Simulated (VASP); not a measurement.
Set up this calculation in VASP 6.6.1, as the native input.

```yaml
Task: single point
Functional: PBE
Potentials_or_basis: VASP PAW PBE potentials, release 64 (Pt)
Cutoff: 520 eV
k_mesh: 17 × 17 × 5
Occupations: fermi-dirac, width 0.05 eV
Spin: collinear spin
Starting_moments: "[1.0, 1.0, 1.0, 1.0] μB"
Dipole_correction: no
Further_INCAR_settings: ALGO = Normal; EDIFF = 1e-07; NBANDS = 32
```

The structure of Pt lies in POSCAR:

```
Pt
1.0
    2.7832511117      0.0000000000      0.0000000000
   -1.3916255559      2.4103661679      0.0000000000
    0.0000000000      0.0000000000      9.3568750714
Pt
4
Direct
    0.0000000000      1.0000000000      1.0000000000
    0.0000000000      1.0000000000      0.5000000000
    0.3333333333      0.6666666667      0.2500000000
    0.6666666667      0.3333333333      0.7500000000
```

This isn't the form of Pt at room conditions, which is fcc.

One way to write it, as run:

INCAR

```
SYSTEM = Pt
PREC     = Accurate       ! precision mode
ENCUT    = 520            ! plane-wave cutoff, eV
EDIFF    = 1E-7           ! SCF threshold, eV
ISMEAR   = -1             ! smearing method
SIGMA    = 0.05           ! smearing width, eV
LREAL    = .FALSE.        ! projectors in reciprocal space
LASPH    = .TRUE.         ! aspherical terms in the spheres
NELM     = 150            ! most SCF steps
ALGO     = Normal         ! electronic algorithm
ISIF     = 2              ! what is computed and relaxed
LWAVE    = .FALSE.        ! write WAVECAR
LCHARG   = .TRUE.         ! write CHGCAR
ISPIN    = 2              ! spin polarisation
MAGMOM   = 1 1 1 1        ! initial moments
LORBIT   = 11             ! projections on sites
LMAXMIX  = 4              ! l up to which the mixer works
GGA      = PE             ! functional
LELF     = .TRUE.         ! ELF
LVHAR    = .TRUE.       
NBANDS   = 32             ! bands
```

KPOINTS

```
regular mesh
0
G
  17 17 5
  0 0 0
```

Potentials or basis: VASP PAW PBE potentials, release 64 (Pt).

Run with:

```sh
$ cat potpaw_PBE.64/Pt/POTCAR > POTCAR
$ mpirun -np 1 vasp_std > vasp.out
```

Results of the run:

The pressure is -0.5 GPa, the band gap on the k mesh is zero (filled and empty bands overlap) and the net moment is 0.00 μB per cell. The valence electrons inside the program's atomic spheres are Pt 9.20.

Caveat: spin-orbit coupling is left out, which moves the levels of the heavy elements.

Run time: 3.9 min on 1 thread of AMD EPYC 9R45 96-Core Processor (Zen 5) (shared host), peak memory 0.37 GiB.
